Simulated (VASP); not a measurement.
Input of a VASP 6.6.1 run:

INCAR

```
SYSTEM = Mg2Si
ALGO = Normal
EDIFF = 1E-6
ENCUT = 520
GGA = PE
GGA_COMPAT = .False.
ISIF = 2
ISMEAR = 0
LASPH = .True.
LCHARG = .False.
LREAL = .False.
LWAVE = .False.
NBANDS = 11
NELM = 120
PREC = Accurate
SIGMA = 0.1
```

KPOINTS

```
Automatic mesh
0
Gamma
  2 2 2
  0.1 0.31 0.04
```

Contents of POSCAR:

```
Mg2Si
1.0
    0.0000000000      3.1698179195      3.1698179195
    3.1698179195      0.0000000000      3.1698179195
    3.1698179195      3.1698179195      0.0000000000
Mg Si
2 1
Direct
    0.2447933981      0.2561385293      0.2545330743
    0.7625105168      0.7459723429      0.7353345079
   -0.0023785278     -0.0023583374      0.0092704063
```

Potentials or basis: VASP PAW PBE potentials, release 64 (Mg, Si).

Run with:

```console
$ cat potpaw_PBE.64/Mg/POTCAR potpaw_PBE.64/Si/POTCAR > POTCAR
$ mpirun -np 1 vasp_std > vasp.out
```

Task: Estimate the band gap on the k mesh.

Result: 0.45 eV, indirect (least direct gap 2.01 eV).

Task: Predict the pressure.

Result: 1.5 GPa.

Forces in eV/Å, atoms in the order of the input:
```
Mg  -0.200  0.051 -0.003
Mg   0.372  0.105 -0.163
Si  -0.172 -0.157  0.166
```

Caveat: the k points lie up to 0.86 Å⁻¹ apart. A k mesh can miss the band edges.

Run time: the PBE single point behind this (3 atoms in its input) took 3.3 min of wall time on one MPI rank of Intel Xeon 8259CL. The host was shared with other jobs, which can slow a run.
